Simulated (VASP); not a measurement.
# Cr (Fm-3m) in VASP: notebook

The runs below take Cr through single point, with r2SCAN.

All numbers are computed with VASP 6.6.1; they aren't measurements. Logs are shortened: lines on timing, memory, paths and dates and some standing lists are left out, and cuts for length are marked.

### Step 1. The cell of the first run

It takes space group Fm-3m (No. 225, cubic). Conventional cell: a = 4.107 Å, b = 4.107 Å, c = 4.107 Å, α = 90.00°, β = 90.00°, γ = 90.00°. Within 3.8 Å of Cr (site symmetry m-3m) lie 12 Cr at 2.90 Å.

### Step 2. Single point, r2SCAN, collinear spin, ferromagnetic start

The input, POSCAR:

```
Cr
1.0
    0.0000000000      2.0537212042      2.0537212042
    2.0537212042      0.0000000000      2.0537212042
    2.0537212042      2.0537212042      0.0000000000
Cr
1
Direct
    0.0000000000      0.0000000000      0.0000000000
```

The input, INCAR.step1:

```
SYSTEM = Cr
PREC = Accurate
ENCUT = 520
ISMEAR = 0
SIGMA = 0.1
LREAL = .FALSE.
LASPH = .TRUE.
NELM = 150
ISPIN = 2
MAGMOM = 3
LMAXMIX = 4
NBANDS = 16
GGA = PE
ALGO = Normal
EDIFF = 1E-4
LWAVE = .TRUE.
LCHARG = .FALSE.
```

The input, INCAR.step2:

```
SYSTEM = Cr
PREC = Accurate
ENCUT = 520
EDIFF = 1E-6
ISMEAR = 0
SIGMA = 0.1
LREAL = .FALSE.
LASPH = .TRUE.
NELM = 150
ALGO = Normal
ISIF = 2
LWAVE = .FALSE.
LCHARG = .TRUE.
ISPIN = 2
MAGMOM = 3
LORBIT = 11
LMAXMIX = 4
METAGGA = R2SCAN
LMIXTAU = .TRUE.
LELF = .TRUE.
LVHAR = .TRUE.
NBANDS = 16
ISTART = 1
```

The input, KPOINTS:

```
Automatic mesh
0
G
  8 8 8
  0 0 0
```

Potentials or basis: VASP PAW PBE potentials, release 64 (Cr_pv).

Command:

```console
cat potpaw_PBE.64/Cr_pv/POTCAR > POTCAR
cp INCAR.step1 INCAR
mpirun -np 1 vasp_std > vasp.out
cp INCAR.step2 INCAR
mpirun -np 1 vasp_std > vasp.out
```

OUTCAR:

```text
SYSTEM = Cr
   PREC = Accurate
   ENCUT = 520
   EDIFF = 1E-6
   ISMEAR = 0
   LREAL = .FALSE.
   LASPH = .TRUE.
   NELM = 150
   ISIF = 2
   ISPIN = 2
   LORBIT = 11
   METAGGA = R2SCAN
   ISTART = 1

 ion  position               nearest neighbor table
   1  0.000  0.000  0.000-

  LATTYP: Found a face centered cubic cell.
 ALAT       =     4.1074424084

  Lattice vectors:

 A1 = (   0.0000000000,   2.0537212042,   2.0537212042)
 A2 = (   2.0537212042,   0.0000000000,   2.0537212042)
 A3 = (   2.0537212042,   2.0537212042,   0.0000000000)

Analysis of symmetry for initial positions (statically):
=====================================================================
 Subroutine PRICEL returns:
 Original cell was already a primitive cell.

 Routine SETGRP: Setting up the symmetry group for a
 face centered cubic supercell.

 Subroutine GETGRP returns: Found 48 space group operations
 (whereof 48 operations were pure point group operations)
 out of a pool of 48 trial point group operations.

The static configuration has the point symmetry O_h .

Analysis of symmetry for dynamics (positions and initial velocities):
=====================================================================
 Subroutine PRICEL returns:
 Original cell was already a primitive cell.

 Routine SETGRP: Setting up the symmetry group for a
 face centered cubic supercell.

 Subroutine GETGRP returns: Found 48 space group operations
 (whereof 48 operations were pure point group operations)
 out of a pool of 48 trial point group operations.

The dynamic configuration has the point symmetry O_h .

Analysis of structural, dynamic, and magnetic symmetry:
=====================================================================
 Subroutine PRICEL returns:
 Original cell was already a primitive cell.

 Routine SETGRP: Setting up the symmetry group for a
 face centered cubic supercell.

 Subroutine GETGRP returns: Found 48 space group operations
 (whereof 48 operations were pure point group operations)
 out of a pool of 48 trial point group operations.

The overall configuration has the point symmetry O_h .

 Subroutine INISYM returns: Found 48 space group operations
 (whereof 48 operations are pure point group operations),
 and found     1 'primitive' translations

----------------------------------------------------------------------------------------

                                     Primitive cell

  volume of cell :      17.3243

  direct lattice vectors                    reciprocal lattice vectors
     0.000000000  2.053721204  2.053721204    -0.243460504  0.243460504  0.243460504
     2.053721204  0.000000000  2.053721204     0.243460504 -0.243460504  0.243460504
     2.053721204  2.053721204  0.000000000     0.243460504  0.243460504 -0.243460504

  length of vectors
     2.904400380  2.904400380  2.904400380     0.421685963  0.421685963  0.421685963

  position of ions in fractional coordinates (direct lattice)
     0.000000000  0.000000000  0.000000000

  ion indices of the primitive-cell ions
   primitive index   ion index
                 1           1

----------------------------------------------------------------------------------------

 KPOINTS: Automatic mesh

Automatic generation of k-mesh.
 Grid dimensions read from file:
 generate k-points for:    8    8    8

 Generating k-lattice:

  Cartesian coordinates                     Fractional coordinates (reciprocal lattice)
    -0.030432563  0.030432563  0.030432563     0.125000000  0.000000000  0.000000000
     0.030432563 -0.030432563  0.030432563     0.000000000  0.125000000  0.000000000
     0.030432563  0.030432563 -0.030432563     0.000000000  0.000000000  0.125000000

  Length of vectors
     0.052710745  0.052710745  0.052710745

  Shift w.r.t. Gamma in fractional coordinates (k-lattice)
     0.000000000  0.000000000  0.000000000

 Subroutine IBZKPT returns following result:
 ===========================================

 Found     29 irreducible k-points:

 Following reciprocal coordinates:
            Coordinates               Weight
  0.000000  0.000000  0.000000      1.000000
  0.125000  0.000000  0.000000      8.000000
  0.250000  0.000000  0.000000      8.000000
  0.375000  0.000000  0.000000      8.000000
  0.500000  0.000000  0.000000      4.000000
  0.125000  0.125000  0.000000      6.000000
[... 16 lines left out ...]
  0.500000  0.250000  0.125000     48.000000
 -0.375000  0.250000  0.125000     24.000000
 [... further k-points ...]
   k-points           NKPTS =     29   k-points in BZ     NKDIM =     29   number of bands    NBANDS=     16
   number of dos      NEDOS =    301   number of ions     NIONS =      1
   total plane-waves  NPLWV =  13824
   dimension x,y,z NGX =    24 NGY =   24 NGZ =   24
   dimension x,y,z NGXF=    48 NGYF=   48 NGZF=   48
   ions per type =               1
   NGX,Y,Z   is equivalent  to a cutoff of  13.74, 13.74, 13.74 a.u.
   NGXF,Y,Z  is equivalent  to a cutoff of  27.47, 27.47, 27.47 a.u.
 SYSTEM =  Cr
   PREC   = accura    normal or accurate (medium, high low for compatibility)
   ISTART =      1    job   : 0-new  1-cont  2-samecut
   ICHARG =      0    charge: 1-file 2-atom 10-const
   ISPIN  =      2    spin polarized calculation?
   LNONCOLLINEAR =      F non collinear calculations
   LSORBIT =      F    spin-orbit coupling
   LASPH  =      T    aspherical Exc in radial PAW
   ENCUT  =  520.0 eV  38.22 Ry    6.18 a.u.   5.40  5.40  5.40*2*pi/ulx,y,z
   NELM   =    150;   NELMIN=  2; NELMDL=  0     # of ELM steps
   EDIFF  = 0.1E-05   stopping-criterion for ELM
   LREAL  =      F    real-space projection
   EDIFFG = 0.1E-04   stopping-criterion for IOM
   NSW    =      0    number of steps for IOM
   IBRION =     -1    ionic relax: 0-MD 1-quasi-New 2-CG
   NFREE  =      0    steps in history (QN), initial steepest desc. (CG)
   ISIF   =      2    stress and relaxation
   ISYM   =      2    0-nonsym 1-usesym 2-fastsym
   POTIM  = 0.5000    time-step for ionic-motion
   TEBEG  =    0.0;   TEEND  =   0.0 temperature during run
   PSTRESS=    0.0 pullay stress
   NELECT =      12.0000    total number of electrons
   NUPDOWN=      -1.0000    fix difference up-down
   EMIN   =  10.00;   EMAX   =-10.00  energy-range for DOS
   EFERMI =   0.00;   METHOD = LEGACY
   ISMEAR =     0;   SIGMA  =   0.10  broadening in eV -4-tet -1-fermi 0-gaus
   EFERMI_NEDOS =   21; number of points for ismear=-14 and -15
   IALGO  =     38    algorithm
   IMIX   =      4    mixing-type and parameters
     AMIX     =   0.40;   BMIX     =  1.00
     AMIX_MAG =   1.60;   BMIX_MAG =  1.00
  volume/ion in A,a.u.               =      17.32       116.91
  Fermi-wavevector in a.u.,A,eV,Ry     =   1.448495  2.737259 28.546910  2.098139
  Thomas-Fermi vector in A             =   2.566330
   LORBIT       =     11    0 simple, 1 ext, 2 COOP (PROOUT), +10 PAW based schemes
   METAGGA = R2SCAN    functional components
   LHFCALC =     F    Hartree Fock is set to
   AEXX    =    0.0000 exact exchange contribution
   IVDW    =     0    specifies the selected vdW correction
   LEPSILON=     F    determine dielectric tensor
   LRPA    =     F    only Hartree local field effects (RPA)
 spin polarized calculation
 Gauss-broadening in eV      SIGMA  =   0.10
  energy-cutoff  :      520.00
  volume of cell :       17.32
 maximum number of plane-waves:       489
 NGX is ok and might be reduce to    24
   NGX = 11   NGY = 11   NGZ = 11

 number of electron      12.0000006 magnetization       3.8936825

 Free energy of the ion-electron system (eV)
  ---------------------------------------------------
  ext. energy  EPLUGINS =         0.00000000
  ---------------------------------------------------
  free energy    TOTEN  =       -13.86916781 eV

  energy without entropy =      -13.85831975  energy(sigma->0) =      -13.86374378

 E-fermi :   6.7207     XC(G=0): -12.2146

 val. band max:        6.7039206023   @ k =  -0.3750   0.2500   0.1250
 cond. band min:       6.7428583896   @ k =  -0.2500   0.1250   0.0000
 fundamental gap:      0.0389377872
 Fermi energy:         6.7207194944

 spin component 1

 k-point     1 :       0.0000    0.0000    0.0000
  band No.  band energies     occupation
      1     -39.1052      1.00000
      2     -39.1052      1.00000
      3     -39.1052      1.00000
      4      -1.1106      1.00000
      5       5.0056      1.00000
      6       5.0056      1.00000
[... 8 lines left out ...]
     15      29.9010      0.00000
     16      29.9010      0.00000
[... 419 lines left out ...]
 k-point    24 :      -0.3750    0.2500    0.1250
  band No.  band energies     occupation
      1     -39.3219      1.00000
      2     -39.2060      1.00000
      3     -39.1617      1.00000
      4       3.2283      1.00000
      5       4.1315      1.00000
      6       4.6833      1.00000
[... 8 lines left out ...]
     15      29.0207      0.00000
     16      34.0856      0.00000

 [... further k-points ...]

 spin component 2

 k-point     1 :       0.0000    0.0000    0.0000
  band No.  band energies     occupation
      1     -34.4645      1.00000
      2     -34.4645      1.00000
      3     -34.4642      1.00000
      4       0.1297      1.00000
      5       9.2948      0.00000
      6       9.2950      0.00000
[... 8 lines left out ...]
     15      32.6345      0.00000
     16      32.6346      0.00000
[... 419 lines left out ...]
 k-point    24 :      -0.3750    0.2500    0.1250
  band No.  band energies     occupation
      1     -34.7122      1.00000
      2     -34.5759      1.00000
      3     -34.5256      1.00000
      4       6.4016      1.00000
      5       6.4441      0.99995
      6       8.4338      0.00000
[... 8 lines left out ...]
     15      31.3386      0.00000
     16      36.2980      0.00000

 [... further k-points ...]

------------------------ aborting loop because EDIFF is reached ----------------------------------------

  FORCE on cell =-STRESS in cart. coord.  units (eV):
  Direction    XX          YY          ZZ          XY          YZ          ZX
  --------------------------------------------------------------------------------------
  -------------------------------------------------------------------------------------
  Total       -0.0116865     -0.0116865     -0.0116865     -0.0000000     -0.0000000      0.0000000
  in kB       -1.0807837     -1.0807837     -1.0807837     -0.0000000     -0.0000000      0.0000000
  external PRESSURE =      -1.0807837 kB  Pullay stress =       0.0000000 kB

 VOLUME and BASIS-vectors are now :
 -----------------------------------------------------------------------------
  energy-cutoff  :      520.00
  volume of cell :       17.32
      direct lattice vectors                 reciprocal lattice vectors
     0.000000000  2.053721204  2.053721204    -0.243460504  0.243460504  0.243460504
     2.053721204  0.000000000  2.053721204     0.243460504 -0.243460504  0.243460504
     2.053721204  2.053721204  0.000000000     0.243460504  0.243460504 -0.243460504

 POSITION                                       TOTAL-FORCE (eV/Angst)
 -----------------------------------------------------------------------------------
      0.00000      0.00000      0.00000        -0.000000      0.000000     -0.000000
 -----------------------------------------------------------------------------------
    total drift:                               -0.000000      0.000000      0.000000

  FREE ENERGIE OF THE ION-ELECTRON SYSTEM (eV)
  ---------------------------------------------------
  free  energy   TOTEN  =       -13.8691678055 eV

  energy  without entropy=      -13.8583197527  energy(sigma->0) =      -13.86374378

 total charge

# of ion       s       p       d       tot
------------------------------------------
    1        0.484   6.200   4.012  10.696

 magnetization (x)

# of ion       s       p       d       tot
------------------------------------------
    1        0.019   0.059   3.488   3.566
```

It took 92 s on 1 thread of Intel Xeon Platinum 8488C (Sapphire Rapids), shared host; peak memory 0.16 GiB.

Results:

```yaml
Free_energy: -13.8692 eV
Pressure: -0.1 GPa
Net_moment: 3.89 μB per cell
Site_moments: Cr +3.57 μB
Valence_electrons_inside_the_program's_atomic_spheres: Cr 10.70
```

Caveat: the PAW data sets were made with another functional, which shifts forces and pressure a little.

### Step 3. Single point, r2SCAN, collinear spin, ferromagnetic start

The input, POSCAR:

```
Cr
1.0
    0.0000000000      2.0524758318      2.0524758318
    2.0524758318      0.0000000000      2.0524758318
    2.0524758318      2.0524758318      0.0000000000
Cr
1
Direct
    0.0000000000      0.0000000000      0.0000000000
```

INCAR.step1: that of step 2 with these lines changed.

```diff
@@ -9,3 +9,3 @@
 ISPIN = 2
-MAGMOM = 3
+MAGMOM = 3.99
 LMAXMIX = 4
```

INCAR.step2: that of step 2 with these lines changed.

```diff
@@ -3,3 +3,3 @@
 ENCUT = 520
-EDIFF = 1E-6
+EDIFF = 1E-7
 ISMEAR = 0
@@ -14,3 +14,3 @@
 ISPIN = 2
-MAGMOM = 3
+MAGMOM = 3.99
 LORBIT = 11
```

The input, KPOINTS:

```
regular mesh
0
G
  18 18 18
  0 0 0
```

Potentials or basis: VASP PAW PBE potentials, release 64 (Cr_pv).

Command:

```console
cat potpaw_PBE.64/Cr_pv/POTCAR > POTCAR
cp INCAR.step1 INCAR
mpirun -np 1 vasp_std > vasp.out
cp INCAR.step2 INCAR
mpirun -np 1 vasp_std > vasp.out
```

Run time: 10 min. Hardware: 1 thread of Intel Xeon Platinum 8488C (Sapphire Rapids), shared host; peak memory 0.21 GiB.

Results (log left out):

| Item | Value |
| --- | --- |
| Free energy | -13.8741 eV |
| Pressure | 0.0 GPa |
| Net moment | 3.88 μB per cell |
| Site moments | Cr +3.56 μB |
| Valence electrons inside the program's atomic spheres | Cr 10.69 |

Levels at points of the mesh, in eV from the Fermi level:
Spin up:
```
           k point  band 5  band 6  band 7  band 8  band 9  band 10  band 11  band 12
(0.00, 0.00, 0.00)   -1.74   -1.74   -1.74   -0.83   -0.83     1.71    16.21    20.27
(0.50, 0.00, 0.00)   -1.87   -1.87   -0.83    0.01    0.01     1.67     4.59    15.89
(0.50, 0.50, 0.00)   -3.58   -0.12    0.27    0.27    0.91     1.68     7.36    10.59
```
Spin down:
```
           k point  band 2  band 3  band 4  band 5  band 6  band 7
(0.00, 0.00, 0.00)  -41.22  -41.22   -6.64    2.54    2.54    2.54
(0.50, 0.00, 0.00)  -41.25  -41.25   -1.33    0.01    2.34    2.34
(0.50, 0.50, 0.00)  -41.32  -41.32   -1.55    0.24    2.84    4.66
```

Caveat: the PAW data sets were made with another functional, which shifts forces and pressure a little.
